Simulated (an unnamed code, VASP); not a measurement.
**One calculation of CdHg2O3, two programs**

```xyz
12
Lattice="-3.0881 -1.7936 0.0000 -3.0881 5.3809 0.0000 1.9444 0.0000 -9.1310" Properties=species:S:1:pos:R:3 pbc="T T T"
Cd   -3.0881    4.7308    0.0000
Cd   -3.0881    1.1435    0.0000
Hg   -2.6785    2.0459   -6.1833
Hg    0.4096    0.2523   -6.1833
Hg   -4.6413    3.8396   -2.9476
Hg   -1.5532    2.0459   -2.9476
O    -4.1785    2.9918   -1.1752
O    -1.0904    1.1982   -1.1752
O    -0.0532    2.9918   -7.9558
O    -0.0532   -0.5955   -7.9558
O    -2.1159    3.1303   -4.5655
O    -2.1159   -0.4570   -4.5655
```

Alike in both runs: task single point; functional PBE; k mesh 4 × 2 × 2; occupations gaussian, width 0.1 eV; no spin polarisation.

|  | VASP | unnamed code |
| --- | --- | --- |
| version | VASP 6.6.1 | unnamed code |
| potentials or method | VASP PAW PBE potentials, release 64 (Cd, Hg, O) | scalar-relativistic, plane waves, PAW |
| plane-wave cutoff (eV) | 520 | 420 |
| valence electrons in the cell | 108 | 156 |

The unnamed code gave:

```
gap on the k mesh at the Fermi level (eV)                     : 0.87
least direct gap on the mesh (eV)                             : 1.04
pressure (GPa)                                                : 0.0
traceless stress, the component that is largest in VASP (GPa) : -0.06
rms of the force components (eV/Å)                            : 0.003
```

Question: Which values does VASP return?

Answer: gap on the k mesh at the Fermi level (eV): 0.85; least direct gap on the mesh (eV): 1.01; pressure (GPa): 1.5; traceless stress, the component that is largest in VASP (GPa): 1.24; rms of the force components (eV/Å): 0.109.

Atom by atom the forces differ by 0.110 eV/Å (rms over components). The functional is the same, so the differences come from potentials, cutoffs and numerics. VASP's potentials hold 108 valence electrons a cell and the unnamed code's 156, so a difference there can come from the potentials and not from the codes.

The k mesh is coarse, so the values compare programs but aren't converged. Neither program's run includes spin-orbit coupling.

How long it took:

- unnamed code: 3.7 s of wall time on 4 threads of an Intel Xeon Platinum 8259CL (Skylake/Cascade Lake), started by `dft run input.yaml --threads 4 --pin off --max-ram 8192MiB --backend cpu --events-out ev --progress --plain --runs-dir out`.

Each run was timed once on a host shared with other jobs, which can slow it. A run may also have computed things that aren't shown. The unnamed code was a development build. These times show the scale of the cost.
